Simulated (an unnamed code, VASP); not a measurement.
Ti in VASP and in the unnamed code

The input INCAR:

```
ALGO = Normal ; EDIFF = 1E-6
ENCUT = 500 ; GGA_COMPAT = F
ISIF = 2 ; ISMEAR = 0
LASPH = T ; LCHARG = F
LREAL = F ; LWAVE = F
NBANDS = 45 ; NELM = 120
PREC = Accurate ; SIGMA = 0.15
```

Contents of KPOINTS:

```
k-points
0
Gamma
  15 15 4
```

File POSCAR:

```
Ti
1.0
   -2.0005327140     -2.0005327140      0.0000000000
    2.0005327140     -2.0005327140      0.0000000000
    0.0000000000      0.0000000000     12.4031962838
Ti
6
Direct
    0.0000000000      0.0000000000      0.8870882651
    0.5000000000      0.5000000000      0.0806297249
    0.0000000000      0.0000000000      0.2419214329
    0.5000000000      0.5000000000      0.4032131410
    0.0000000000      0.0000000000      0.5645048490
    0.5000000000      0.5000000000      0.7257965571
```

Input for the unnamed code:

```yaml
crystal:
  lattice:
    - [-2.000532714, -2.000532714, 0.0]
    - [2.000532714, -2.000532714, 0.0]
    - [0.0, 0.0, 12.4031962838]
  atoms:
    - { symbol: Ti, position: [0.0, 0.0, 0.8870882651] }
    - { symbol: Ti, position: [0.5, 0.5, 0.0806297249] }
    - { symbol: Ti, position: [0.0, 0.0, 0.2419214329] }
    - { symbol: Ti, position: [0.5, 0.5, 0.403213141] }
    - { symbol: Ti, position: [0.0, 0.0, 0.564504849] }
    - { symbol: Ti, position: [0.5, 0.5, 0.7257965571] }
basis:
  ecutwfc: 520.0
kpoints:
  mp_grid: { grid: [15, 15, 4] }
hamiltonian:
  xc: lda
scf:
  occupations: { method: gaussian, width: 0.15 }
output:
  forces: true
  stress: true
  eigenvalues: true
  write_density: true
  write_potential: true
  elf: true
  volumetric_format: npy
```

Alike in both runs: task single point; functional LDA; k mesh 15 × 15 × 4; occupations gaussian, width 0.15 eV; no spin polarisation.

|  | VASP | unnamed code |
| --- | --- | --- |
| version | VASP 6.6.1 | unnamed code |
| potentials or method | VASP PAW LDA potentials, release 64 (Ti_sv) | scalar-relativistic, plane waves, PAW |
| plane-wave cutoff (eV) | 500 | 520 |
| valence electrons in the cell | 72 | 72 |

The unnamed code gave:

* gap on the k mesh at the Fermi level (eV): none
* pressure (GPa): -2.9
* traceless stress, the component that is largest in VASP (GPa): 0.70
* rms of the force components (eV/Å): 0.107

**Question.** Estimate VASP's values.

**Answer.** gap on the k mesh at the Fermi level (eV): none; pressure (GPa): -3.1; traceless stress, the component that is largest in VASP (GPa): 0.69; rms of the force components (eV/Å): 0.105.

LDA's correlation is that of Perdew and Zunger in VASP and of Perdew and Wang (1992) in the unnamed code. Atom by atom the forces differ by 0.002 eV/Å (rms over components). A gap of «none» marks a metal or a gap that the smearing closes.

Time and hardware:

|  | VASP | unnamed code |
| --- | --- | --- |
| wall time | not given | 22 s |
| run on | 1 core | 2 threads |
| processor | virtual AMD Turin | Intel Xeon Platinum 8259CL (Skylake/Cascade Lake) |
| launch command | `mpirun -np 1 vasp_std > vasp.out` | `dft run input.yaml --threads 2 --pin off --max-ram 4096MiB --backend cpu --events-out ev --progress --plain --runs-dir out` |

Each run was timed once on a shared host, so it is rough. A time includes anything else that the run computed. The unnamed code was a development build. These times show the scale of the cost.
